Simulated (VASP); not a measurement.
Wanted: the native input for a VASP 6.6.1 run.

* Task: single point
* Functional: r2SCAN
* Potentials or basis: VASP PAW PBE potentials, release 64 (Ti_sv, C)
* Cutoff: 520 eV
* k mesh: 6 × 6 × 6
* Occupations: gaussian, width 0.1 eV
* Spin: no spin polarisation
* Dipole correction: no
* Further INCAR settings: ALGO = Normal; EDIFF = 1e-06; NBANDS = 21

The system is Ti2C.

```xyz
3
Lattice="1.4761 0.8901 4.8379 -1.5717 0.9006 4.8666 -0.0386 -1.7869 4.8515" Properties=species:S:1:pos:R:3 pbc="T T T"
Ti   -0.0128   -0.0336    3.6299
Ti   -0.0964   -0.0006   10.9677
C    -0.0583    0.0235    7.3553
```

These files were run (other wordings do the same):

POSCAR

```
Ti2C
1.0
    1.4761162702      0.8900916085      4.8379157671
   -1.5716777868      0.9006490665      4.8665503638
   -0.0386377315     -1.7868934050      4.8515221397
Ti C
2 1
Direct
    0.2496913355      0.2362156932      0.2622527162
    0.7543698795      0.7512932255      0.7547876511
    0.5125052711      0.5061852794      0.4972614912
```

INCAR.step1

```
  PREC = Accurate
  ENCUT = 520
  ISMEAR = 0
  SIGMA = 0.1
  LREAL = False
  LASPH = True
  NELM = 60
  NBANDS = 21
  GGA = PE
  ALGO = Normal
  EDIFF = 1E-4
  LWAVE = True
  LCHARG = False
```

INCAR.step2

```
  PREC = Accurate
  ENCUT = 520
  EDIFF = 1E-6
  ISMEAR = 0
  SIGMA = 0.1
  LREAL = False
  LASPH = True
  NELM = 60
  ALGO = Normal
  ISIF = 2
  LWAVE = False
  LCHARG = False
  METAGGA = R2SCAN
  LMIXTAU = True
  NBANDS = 21
  ISTART = 1
```

KPOINTS

```
Automatic mesh
0
Gamma
  6 6 6
```

Potentials or basis: VASP PAW PBE potentials, release 64 (Ti_sv, C).

The run is started by

```sh
$ cat potpaw_PBE.64/Ti_sv/POTCAR potpaw_PBE.64/C/POTCAR > POTCAR
$ cp INCAR.step1 INCAR
$ mpirun -np 1 vasp_std > vasp.out
$ cp INCAR.step2 INCAR
$ mpirun -np 1 vasp_std > vasp.out
```

Results of the run:

```yaml
Pressure: -2.3 GPa
Largest_force: 0.985 eV/Å
Band_gap_on_the_k_mesh: zero (bands 14 and 15 overlap by 1.02 eV)
```

Caveat: the k points lie up to 0.40 Å⁻¹ apart, too coarse for converged energies and pressures of a metal; the PAW data sets were made with another functional, which shifts forces and pressure a little.

It took 15 min on 1 thread of Intel Xeon 8259CL, with other jobs on the host, peak memory 0.3 GiB.
